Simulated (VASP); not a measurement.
AlAs: single point with PBE+D3(BJ)

System: AlAs, a slab with vacuum.

```
Al As
1.0
     4.03816    0.00000    0.00000
    -2.01908    3.49715    0.00000
     0.00000    0.00000   18.41728
Al As
2 2
Direct
  0.33333 0.66667 0.26924
  0.00000 0.00000 0.48635
  0.66667 0.33333 0.24434
  0.33333 0.66667 0.46145
```

```json
{"Program": "VASP 6.6.1", "Task": "single point", "Functional": "PBE", "Dispersion": "D3(BJ)", "Potentials or basis": "VASP PAW PBE potentials, release 64 (Al, As)", "Cutoff": "400 eV", "k mesh": "9 × 9 × 1", "Occupations": "gaussian, width 0.05 eV", "Spin": "no spin polarisation", "Dipole correction": "yes", "Further INCAR settings": "ALGO = Normal; EDIFF = 1e-06; NBANDS = 16; NELMDL = -8"}
```

| Item | Value |
| --- | --- |
| Largest force | 0.322 eV/Å |
| Band gap on the k mesh | 0.79 eV (least direct gap 0.99 eV) |
| Dispersion energy per atom | -0.185 eV |

Forces on the atoms (eV/Å):
```
Al   0.000  0.000  0.322
Al   0.000  0.000 -0.046
As   0.000  0.000 -0.019
As   0.000  0.000 -0.256
```

Levels at points of the mesh, in eV from the valence-band top:
```tsv
k point	band 5	band 6	band 7	band 8	band 9	band 10	band 11	band 12
(0.00, 0.00, 0.00)	-1.66	-1.66	-0.49	-0.49	0.79	1.87	2.73	3.67
```

Run time: 29 s on 1 thread of Intel(R) Xeon(R) 6975P-C (Granite Rapids), on a shared host, peak memory 0.29 GiB.
